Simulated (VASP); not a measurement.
## Sc2Al: single point with PBEsol

The system is Sc2Al.

```
CELL_PARAMETERS angstrom
5.09344 0.00000 0.00000
-2.54672 4.41105 0.00000
0.00000 0.00000 6.38972
ATOMIC_POSITIONS crystal
Sc 0.00000 0.00000 0.00000
Sc 0.00000 0.00000 0.50000
Sc 0.33333 0.66667 0.75000
Sc 0.66667 0.33333 0.25000
Al 0.33333 0.66667 0.25000
Al 0.66667 0.33333 0.75000
```

This cell differs from its parent crystal: strain +0.050 along x and y, +0.050 along z.

- Program: VASP 6.6.1
- Task: single point
- Functional: PBEsol
- Potentials or basis: VASP PAW PBE potentials, release 64 (Sc_sv, Al)
- Cutoff: 520 eV
- k mesh: 12 × 12 × 8
- Occupations: gaussian, width 0.15 eV
- Spin: no spin polarisation

```yaml
Pressure: -8.2 GPa
Band_gap_on_the_k_mesh: zero (bands 25 and 26 overlap by 0.59 eV)
```

Stress tensor (GPa, compression positive):
```
-8.61  0.00  0.00
 0.00 -8.61  0.00
 0.00  0.00 -7.45
```

Levels at points of the mesh, in eV from the Fermi level:
| k point | band 21 | band 22 | band 23 | band 24 | band 25 | band 26 | band 27 | band 28 | band 29 | band 30 |
| --- | --- | --- | --- | --- | --- | --- | --- | --- | --- | --- |
| (0.00, 0.00, 0.00) | -1.57 | -0.62 | -0.62 | -0.58 | -0.25 | -0.25 | -0.06 | -0.06 | 1.43 | 1.73 |
| (0.50, 0.00, 0.00) | -1.19 | -1.14 | -1.07 | -0.90 | -0.58 | 0.25 | 0.35 | 0.75 | 0.94 | 1.08 |
| (0.00, 0.00, 0.50) | -1.29 | -1.29 | -0.97 | -0.97 | 0.10 | 0.10 | 0.10 | 0.10 | 1.17 | 1.17 |
| (0.50, 0.00, 0.50) | -1.05 | -1.05 | -0.85 | -0.85 | 0.16 | 0.16 | 0.47 | 0.47 | 1.01 | 1.01 |

Wall time 7.6 min on 1 thread of AMD EPYC 9R45 96-Core Processor (Zen 5), with other jobs on the host, peak memory 0.48 GiB.

Caveat: the cell differs from its parent crystal (strain +0.050 along x and y, +0.050 along z); the cell stands under tension; the PAW data sets were made with another functional, which shifts forces and pressure a little.
